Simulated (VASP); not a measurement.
Here is a VASP 6.6.1 calculation.

Contents of INCAR:

```
ALGO = Normal
DIPOL = 0.5 0.5 0.343
EDIFF = 1E-6
ENCUT = 520
GGA = PE
IDIPOL = 3
ISIF = 2
ISMEAR = 0
ISPIN = 2
IVDW = 12
LASPH = True
LCHARG = False
LDIPOL = True
LMAXMIX = 4
LORBIT = 11
LREAL = False
LWAVE = False
MAGMOM = 0 0 0 2
NBANDS = 26
NELM = 150
PREC = Accurate
SIGMA = 0.1
```

File KPOINTS:

```
k-points
0
Gamma
  9 9 1
```

POSCAR

```
NbCSeS
1.0
    3.3773692121      0.0000000000      0.0000000000
   -1.6886846060      2.9248875357      0.0000000000
    0.0000000000      0.0000000000     20.2427109261
Nb S Se C
1 1 1 1
Direct
    0.0000000000      0.0000000000      0.2833078999
    0.3333333333      0.6666666667      0.3577935264
    0.3333333333      0.6666666667      0.1976019919
    0.6666666667      0.3333333333      0.5341533041
```

Potentials or basis: VASP PAW PBE potentials, release 64 (Nb_sv, S, Se, C).

The run is started by

```console
$ cat potpaw_PBE.64/Nb_sv/POTCAR potpaw_PBE.64/S/POTCAR potpaw_PBE.64/Se/POTCAR potpaw_PBE.64/C/POTCAR > POTCAR
$ mpirun -np 1 vasp_std > vasp.out
```

Predict the dispersion energy per atom.

-0.270 eV.

Estimate the largest force.

0.101 eV/Å.

Forces on the atoms (eV/Å):
```
Nb   0.000  0.000  0.101
S    0.000  0.000  0.003
Se   0.000  0.000 -0.007
C    0.000  0.000 -0.097
```

The PBE+D3(BJ) single point behind this (4 atoms in its input) needed 3.2 min of wall time on one MPI rank of Intel Xeon 6975P-C (Granite Rapids). The host was shared with other jobs.
